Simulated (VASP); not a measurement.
# Zr3GeTe4 (Pm-3m) in VASP: single point with PBE

Aim: the single point of Zr3GeTe4 with PBE.

All numbers are computed with VASP 6.6.1; they aren't measurements. Logs are shortened: lines on timing, memory, paths and dates and some standing lists are left out, and cuts for length are marked.

### Step 1. The cell of the first run

The structure is cubic, space group Pm-3m (No. 221). Conventional cell: a = 5.896 Å, b = 5.896 Å, c = 5.896 Å, α = 90.00°, β = 90.00°, γ = 90.00°. Within 3.9 Å of Zr (site symmetry 4/mmm) lie 6 Te at 2.95 Å. Ge (site symmetry m-3m) has 6 Te at 2.95 Å within 3.9 Å. Te (site symmetry 4/mmm) has 4 Zr at 2.95 Å and 2 Ge at 2.95 Å within 3.9 Å. Te (site symmetry m-3m) has 6 Zr at 2.95 Å within 3.9 Å.

The cell was generated, and may not be a known phase.

### Step 2. Single point, PBE

Input file INCAR:

```
  ALGO = Normal
  EDIFF = 1E-6
  ENCUT = 500
  GGA = PE
  GGA_COMPAT = F
  ISIF = 2
  ISMEAR = 0
  LASPH = T
  LCHARG = T
  LELF = T
  LREAL = F
  LVHAR = T
  LWAVE = F
  NBANDS = 47
  NELM = 120
  PREC = Accurate
  SIGMA = 0.2
```

Input file KPOINTS:

```
k-points
0
Gamma
  3 3 3
```

Input file POSCAR:

```
Zr3GeTe4
1.0
    5.8964155960      0.0000000000      0.0000000000
    0.0000000000      5.8964155960      0.0000000000
    0.0000000000      0.0000000000      5.8964155960
Zr Ge Te
3 1 4
Direct
    0.5000000000      0.0000000000      0.0000000000
    0.0000000000      0.5000000000      0.0000000000
    0.0000000000      0.0000000000      0.5000000000
    0.5000000000      0.5000000000      0.5000000000
    0.0000000000      0.5000000000      0.5000000000
    0.5000000000      0.0000000000      0.5000000000
    0.5000000000      0.5000000000      0.0000000000
    0.0000000000      0.0000000000      0.0000000000
```

Potentials or basis: VASP PAW PBE potentials, release 64 (Zr_sv, Ge_d, Te).

The run is started by

```sh
$ cat potpaw_PBE.64/Zr_sv/POTCAR potpaw_PBE.64/Ge_d/POTCAR potpaw_PBE.64/Te/POTCAR > POTCAR
$ mpirun -np 1 vasp_std > vasp.out
```

OUTCAR:

```text
EDIFF = 1E-6
   ENCUT = 500
   GGA = PE
   ISIF = 2
   ISMEAR = 0
   LASPH = T
   LREAL = F
   NELM = 120
   PREC = Accurate

 ion  position               nearest neighbor table
   1  0.500  0.000  0.000-   6 2.95   7 2.95   8 2.95   6 2.95   7 2.95   8 2.95
   2  0.000  0.500  0.000-   5 2.95   7 2.95   8 2.95   5 2.95   8 2.95   7 2.95
   3  0.000  0.000  0.500-   5 2.95   6 2.95   8 2.95   8 2.95   5 2.95   6 2.95
   4  0.500  0.500  0.500-   5 2.95   6 2.95   7 2.95   7 2.95   6 2.95   5 2.95
   5  0.000  0.500  0.500-   2 2.95   3 2.95   4 2.95   2 2.95   3 2.95   4 2.95
   6  0.500  0.000  0.500-   1 2.95   3 2.95   4 2.95   1 2.95   4 2.95   3 2.95
   7  0.500  0.500  0.000-   1 2.95   2 2.95   4 2.95   4 2.95   1 2.95   2 2.95
   8  0.000  0.000  0.000-   1 2.95   2 2.95   3 2.95   3 2.95   2 2.95   1 2.95

  LATTYP: Found a simple cubic cell.
 ALAT       =     5.8964155960

  Lattice vectors:

 A1 = (   5.8964155960,   0.0000000000,   0.0000000000)
 A2 = (   0.0000000000,   5.8964155960,   0.0000000000)
 A3 = (   0.0000000000,   0.0000000000,   5.8964155960)

Analysis of symmetry for initial positions (statically):
=====================================================================
 Subroutine PRICEL returns:
 Original cell was already a primitive cell.

 Routine SETGRP: Setting up the symmetry group for a
 simple cubic supercell.

 Subroutine GETGRP returns: Found 48 space group operations
 (whereof 48 operations were pure point group operations)
 out of a pool of 48 trial point group operations.

The static configuration has the point symmetry O_h .

Analysis of symmetry for dynamics (positions and initial velocities):
=====================================================================
 Subroutine PRICEL returns:
 Original cell was already a primitive cell.

 Routine SETGRP: Setting up the symmetry group for a
 simple cubic supercell.

 Subroutine GETGRP returns: Found 48 space group operations
 (whereof 48 operations were pure point group operations)
 out of a pool of 48 trial point group operations.

The dynamic configuration has the point symmetry O_h .

 Subroutine INISYM returns: Found 48 space group operations
 (whereof 48 operations are pure point group operations),
 and found     1 'primitive' translations

----------------------------------------------------------------------------------------

                                     Primitive cell

  volume of cell :     205.0049

  direct lattice vectors                    reciprocal lattice vectors
     5.896415596  0.000000000  0.000000000     0.169594559  0.000000000  0.000000000
     0.000000000  5.896415596  0.000000000     0.000000000  0.169594559  0.000000000
     0.000000000  0.000000000  5.896415596     0.000000000  0.000000000  0.169594559

  length of vectors
     5.896415596  5.896415596  5.896415596     0.169594559  0.169594559  0.169594559

  position of ions in fractional coordinates (direct lattice)
     0.500000000  0.000000000  0.000000000
     0.000000000  0.500000000  0.000000000
     0.000000000  0.000000000  0.500000000
     0.500000000  0.500000000  0.500000000
     0.000000000  0.500000000  0.500000000
     0.500000000  0.000000000  0.500000000
     0.500000000  0.500000000  0.000000000
     0.000000000  0.000000000  0.000000000

  ion indices of the primitive-cell ions
   primitive index   ion index
                 1           1
                 2           2
                 3           3
                 4           4
                 5           5
                 6           6
                 7           7
                 8           8

----------------------------------------------------------------------------------------

 KPOINTS: k-points

Automatic generation of k-mesh.
 Grid dimensions read from file:
 generate k-points for:    3    3    3

 Generating k-lattice:

  Cartesian coordinates                     Fractional coordinates (reciprocal lattice)
     0.056531520  0.000000000  0.000000000     0.333333333  0.000000000  0.000000000
     0.000000000  0.056531520  0.000000000     0.000000000  0.333333333  0.000000000
     0.000000000  0.000000000  0.056531520     0.000000000  0.000000000  0.333333333

  Length of vectors
     0.056531520  0.056531520  0.056531520

  Shift w.r.t. Gamma in fractional coordinates (k-lattice)
     0.000000000  0.000000000  0.000000000

 Subroutine IBZKPT returns following result:
 ===========================================

 Found      4 irreducible k-points:

 Following reciprocal coordinates:
            Coordinates               Weight
  0.000000  0.000000  0.000000      1.000000
  0.333333  0.000000  0.000000      6.000000
  0.333333  0.333333  0.000000     12.000000
  0.333333  0.333333  0.333333      8.000000
   k-points           NKPTS =      4   k-points in BZ     NKDIM =      4   number of bands    NBANDS=     47
   number of dos      NEDOS =    301   number of ions     NIONS =      8
   total plane-waves  NPLWV = 110592
   dimension x,y,z NGX =    48 NGY =   48 NGZ =   48
   dimension x,y,z NGXF=    96 NGYF=   96 NGZF=   96
   ions per type =               3   1   4
   NGX,Y,Z   is equivalent  to a cutoff of  13.53, 13.53, 13.53 a.u.
   NGXF,Y,Z  is equivalent  to a cutoff of  27.07, 27.07, 27.07 a.u.
 SYSTEM =  unknown system
   PREC   = accura    normal or accurate (medium, high low for compatibility)
   ISTART =      0    job   : 0-new  1-cont  2-samecut
   ICHARG =      2    charge: 1-file 2-atom 10-const
   ISPIN  =      1    spin polarized calculation?
   LNONCOLLINEAR =      F non collinear calculations
   LSORBIT =      F    spin-orbit coupling
   LASPH  =      T    aspherical Exc in radial PAW
   ENCUT  =  500.0 eV  36.75 Ry    6.06 a.u.  10.75 10.75 10.75*2*pi/ulx,y,z
   NELM   =    120;   NELMIN=  2; NELMDL= -5     # of ELM steps
   EDIFF  = 0.1E-05   stopping-criterion for ELM
   LREAL  =      F    real-space projection
   EDIFFG = 0.1E-04   stopping-criterion for IOM
   NSW    =      0    number of steps for IOM
   IBRION =     -1    ionic relax: 0-MD 1-quasi-New 2-CG
   NFREE  =      0    steps in history (QN), initial steepest desc. (CG)
   ISIF   =      2    stress and relaxation
   ISYM   =      2    0-nonsym 1-usesym 2-fastsym
   POTIM  = 0.5000    time-step for ionic-motion
   TEBEG  =    0.0;   TEEND  =   0.0 temperature during run
   PSTRESS=    0.0 pullay stress
   NELECT =      74.0000    total number of electrons
   NUPDOWN=      -1.0000    fix difference up-down
   EMIN   =  10.00;   EMAX   =-10.00  energy-range for DOS
   EFERMI =   0.00;   METHOD = LEGACY
   ISMEAR =     0;   SIGMA  =   0.20  broadening in eV -4-tet -1-fermi 0-gaus
   EFERMI_NEDOS =   21; number of points for ismear=-14 and -15
   IALGO  =     38    algorithm
   IMIX   =      4    mixing-type and parameters
     AMIX     =   0.40;   BMIX     =  1.00
     AMIX_MAG =   1.60;   BMIX_MAG =  1.00
  volume/ion in A,a.u.               =      25.63       172.93
  Fermi-wavevector in a.u.,A,eV,Ry     =   1.165639  2.202738 18.486423  1.358714
  Thomas-Fermi vector in A             =   2.302162
   LORBIT       =      0    0 simple, 1 ext, 2 COOP (PROOUT), +10 PAW based schemes
   GGA     = PE    functional components
   LHFCALC =     F    Hartree Fock is set to
   AEXX    =    0.0000 exact exchange contribution
   IVDW    =     0    specifies the selected vdW correction
   LEPSILON=     F    determine dielectric tensor
   LRPA    =     F    only Hartree local field effects (RPA)
 non-spin polarized calculation
 Gauss-broadening in eV      SIGMA  =   0.20
  energy-cutoff  :      500.00
  volume of cell :      205.00
 maximum number of plane-waves:      5213
 NGX is ok and might be reduce to    48

 number of electron      74.0000006 magnetization

 Free energy of the ion-electron system (eV)
  ---------------------------------------------------
  ext. energy  EPLUGINS =         0.00000000
  ---------------------------------------------------
  free energy    TOTEN  =       -45.31422629 eV

  energy without entropy =      -45.08107786  energy(sigma->0) =      -45.19765208

 E-fermi :   9.0525     XC(G=0): -10.3675

 val. band max:        9.0466687375   @ k =   0.3333   0.3333   0.3333
 cond. band min:       9.1183363719   @ k =   0.3333   0.3333   0.0000
 fundamental gap:      0.0716676345
 Fermi energy:         9.0525433542

 k-point     1 :       0.0000    0.0000    0.0000
  band No.  band energies     occupation
      1     -40.8630      2.00000
      2     -40.8579      2.00000
      3     -40.8579      2.00000
      4     -18.9676      2.00000
      5     -18.9676      2.00000
      6     -18.9676      2.00000
[... 39 lines left out ...]
     46      10.5746      0.00000
     47      10.5803      0.00000

 k-point     2 :       0.3333    0.0000    0.0000
  band No.  band energies     occupation
      1     -40.8620      2.00000
      2     -40.8590      2.00000
      3     -40.8580      2.00000
      4     -18.9614      2.00000
      5     -18.9614      2.00000
      6     -18.9584      2.00000
[... 39 lines left out ...]
     46      10.3479      0.00000
     47      10.3509      0.00000

 k-point     3 :       0.3333    0.3333    0.0000
  band No.  band energies     occupation
      1     -40.8612      2.00000
      2     -40.8593      2.00000
      3     -40.8587      2.00000
      4     -18.9741      2.00000
      5     -18.9553      2.00000
      6     -18.9551      2.00000
[... 39 lines left out ...]
     46      10.4820      0.00000
     47      10.5101      0.00000

 k-point     4 :       0.3333    0.3333    0.3333
  band No.  band energies     occupation
      1     -40.8607      2.00000
      2     -40.8594      2.00000
      3     -40.8594      2.00000
      4     -18.9771      2.00000
      5     -18.9725      2.00000
      6     -18.9725      2.00000
[... 39 lines left out ...]
     46      10.7455      0.00000
     47      11.7547      0.00000

------------------------ aborting loop because EDIFF is reached ----------------------------------------

  FORCE on cell =-STRESS in cart. coord.  units (eV):
  Direction    XX          YY          ZZ          XY          YZ          ZX
  --------------------------------------------------------------------------------------
  -------------------------------------------------------------------------------------
  Total        0.4567932      0.4567932      0.4567932     -0.0000000      0.0000000      0.0000000
  in kB        3.5699816      3.5699816      3.5699816     -0.0000000      0.0000000      0.0000000
  external PRESSURE =       3.5699816 kB  Pullay stress =       0.0000000 kB

 VOLUME and BASIS-vectors are now :
 -----------------------------------------------------------------------------
  energy-cutoff  :      500.00
  volume of cell :      205.00
      direct lattice vectors                 reciprocal lattice vectors
     5.896415596  0.000000000  0.000000000     0.169594559  0.000000000  0.000000000
     0.000000000  5.896415596  0.000000000     0.000000000  0.169594559  0.000000000
     0.000000000  0.000000000  5.896415596     0.000000000  0.000000000  0.169594559

 POSITION                                       TOTAL-FORCE (eV/Angst)
 -----------------------------------------------------------------------------------
      2.94821      0.00000      0.00000         0.000000      0.000000      0.000000
      0.00000      2.94821      0.00000         0.000000      0.000000      0.000000
      0.00000      0.00000      2.94821         0.000000      0.000000      0.000000
      2.94821      2.94821      2.94821         0.000000      0.000000      0.000000
      0.00000      2.94821      2.94821         0.000000      0.000000      0.000000
      2.94821      0.00000      2.94821         0.000000      0.000000      0.000000
      2.94821      2.94821      0.00000         0.000000      0.000000      0.000000
      0.00000      0.00000      0.00000         0.000000      0.000000      0.000000
 -----------------------------------------------------------------------------------
    total drift:                                0.000000      0.000000      0.000000

  FREE ENERGIE OF THE ION-ELECTRON SYSTEM (eV)
  ---------------------------------------------------
  free  energy   TOTEN  =       -45.3142262927 eV

  energy  without entropy=      -45.0810778580  energy(sigma->0) =      -45.19765208
```

It took 2.2 min on 1 thread of Intel Xeon 8481C, shared host; peak memory 0.34 GiB.

What came out:

```yaml
Free_energy: -45.3142 eV
Pressure: 0.4 GPa
Band_gap_on_the_k_mesh: zero (bands 37 and 38 overlap by 0.60 eV)
```

Caveat: spin-orbit coupling is left out, which moves the levels of the heavy elements.

The gap in the log of VASP goes by the Fermi energy; the results here count the filled bands.